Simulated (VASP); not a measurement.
A run of VASP 6.6.1:

Contents of POSCAR:

```
InAs
1.0
    0.0070255607      3.0545915928      3.0545915928
    3.0545915928      0.0070255607      3.0545915928
    3.0616171535      3.0616171535      0.0000000000
In As
1 1
Direct
    0.0003820727      0.0003820727     -0.0003820727
    0.2496179273      0.2496179273      0.2503820727
```

INCAR.step1

```
PREC = Accurate
ENCUT = 520
ISMEAR = -1
SIGMA = 0.02
LREAL = F
LASPH = T
NELM = 100
NBANDS = 16
GGA = PE
ALGO = Normal
EDIFF = 1E-4
LWAVE = T
LCHARG = F
```

File INCAR.step2:

```
PREC = Accurate
ENCUT = 520
EDIFF = 1E-6
ISMEAR = -1
SIGMA = 0.02
LREAL = F
LASPH = T
NELM = 100
ALGO = Normal
ISIF = 2
LWAVE = F
LCHARG = F
METAGGA = R2SCAN
LMIXTAU = T
NBANDS = 16
ISTART = 1
```

KPOINTS

```
regular mesh
0
Gamma
  8 8 8
```

Potentials or basis: VASP PAW PBE potentials, release 64 (In_d, As).

The run is started by

```console
$ cat potpaw_PBE.64/In_d/POTCAR potpaw_PBE.64/As/POTCAR > POTCAR
$ cp INCAR.step1 INCAR
$ mpirun -np 1 vasp_std > vasp.out
$ cp INCAR.step2 INCAR
$ mpirun -np 1 vasp_std > vasp.out
```

Hardware: 1 thread of Intel Xeon 8259CL (shared host).

Question: Estimate the wall time of this run.

Answer: It took 4.5 min on 1 thread of Intel Xeon 8259CL (shared host), peak memory 0.25 GiB. Counts: k points 95.
